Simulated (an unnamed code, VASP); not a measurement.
**One calculation of Mo, two programs**

```
Mo
1.0
    -1.57100    1.57100   -1.57100
    -1.57100   -1.57100    1.57100
     0.00000    8.40532    8.40532
Mo
4
Direct
  0.00000 0.00000 0.65417
  0.50000 0.50000 0.09345
  0.00000 0.00000 0.28036
  0.50000 0.50000 0.46726
```

Alike in both runs: task single point; functional PBEsol; k mesh 18 × 18 × 6; occupations gaussian, width 0.15 eV; no spin polarisation.

|  | VASP | unnamed code |
| --- | --- | --- |
| version | VASP 6.6.1 | unnamed code |
| potentials or method | VASP PAW PBE potentials, release 64 (Mo_sv) | scalar-relativistic, plane waves, PAW |
| plane-wave cutoff (eV) | 520 | 420 |
| valence electrons in the cell | 56 | 56 |

|  | VASP | unnamed code | unnamed code less VASP |
| --- | --- | --- | --- |
| gap on the k mesh at the Fermi level (eV) | none | none | - |
| pressure (GPa) | -10.0 | -10.3 | -0.30 |
| traceless stress, the component that is largest in VASP (GPa) | 1.03 | 1.07 | +0.042 |
| rms of the force components (eV/Å) | 0.350 | 0.355 | +0.0046 |

VASP's potentials were made for PBE, not for PBEsol. Atom by atom the forces differ by 0.008 eV/Å (rms over components). A gap of «none» marks a metal or a gap that the smearing closes. With one functional, cell and mesh, what is left measures potentials, basis and numerics.

Run times:

|  | VASP | unnamed code |
| --- | --- | --- |
| wall time | not given | 40 s |
| run on | 1 core | 2 threads |
| processor | Intel Xeon 6975P-C (Granite Rapids) | Intel Xeon Platinum 8259CL (Skylake/Cascade Lake) |
| launch command | `mpirun -np 1 vasp_std > vasp.out` | `dft run input.yaml --threads 2 --pin off --max-ram 5120MiB --backend cpu --events-out ev --progress --plain --runs-dir out` |

Each time is that of a single run on a host shared with other jobs, which can slow it. A time includes anything else that the run computed. The unnamed code was a development build.
